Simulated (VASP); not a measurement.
**Al: single point with PBE+D3(BJ)**

Crystal: Al.

```
Al
1.0
     1.99136   -1.99136    0.00000
     1.99136    0.00000   -1.99136
     8.54280    8.54280    8.54280
Al
6
Direct
  0.66667 0.66667 0.07769
  0.00000 0.00000 0.85470
  0.33333 0.33333 0.23309
  0.66667 0.66667 0.54389
  0.00000 0.00000 0.38849
  0.33333 0.33333 0.69930
```

This cell differs from its parent crystal: the distance across one plane changed.

| Quantity | Value |
| --- | --- |
| Program | VASP 6.6.1 |
| Task | single point |
| Functional | PBE |
| Dispersion | D3(BJ) |
| Potentials or basis | VASP PAW PBE potentials, release 64 (Al) |
| Cutoff | 520 eV |
| k mesh | 24 × 24 × 5 |
| Occupations | gaussian, width 0.15 eV |
| Spin | no spin polarisation |
| Dipole correction | no |
| Further INCAR settings | ALGO = Fast; EDIFF = 1e-07; NBANDS = 18 |

```yaml
Pressure: -1.7 GPa
Largest_force: 0.611 eV/Å
Band_gap_on_the_k_mesh: zero (bands 9 and 10 overlap by 4.32 eV)
Dispersion_energy_per_atom: -0.330 eV
```

Forces in eV/Å, atoms in the order of the input:
```
Al  -0.353 -0.353 -0.353
Al   0.353  0.353  0.353
Al   0.043  0.043  0.043
Al   0.008  0.008  0.008
Al  -0.008 -0.008 -0.008
Al  -0.043 -0.043 -0.043
```

Levels at points of the mesh, in eV from the Fermi level:
```tsv
k point	band 6	band 7	band 8	band 9	band 10	band 11	band 12	band 13
(0.00, 0.00, 0.00)	-5.10	-4.55	-0.66	-0.01	5.02	5.40	11.22	11.22
(0.50, 0.00, 0.00)	-3.95	-3.00	-2.39	-1.82	-1.33	0.87	0.92	1.34
```

Run time: 4 min on 1 thread of Intel(R) Xeon(R) 6975P-C (Granite Rapids), on a shared host, peak memory 0.51 GiB.

Caveat: the cell differs from its parent crystal (the distance across one plane changed).
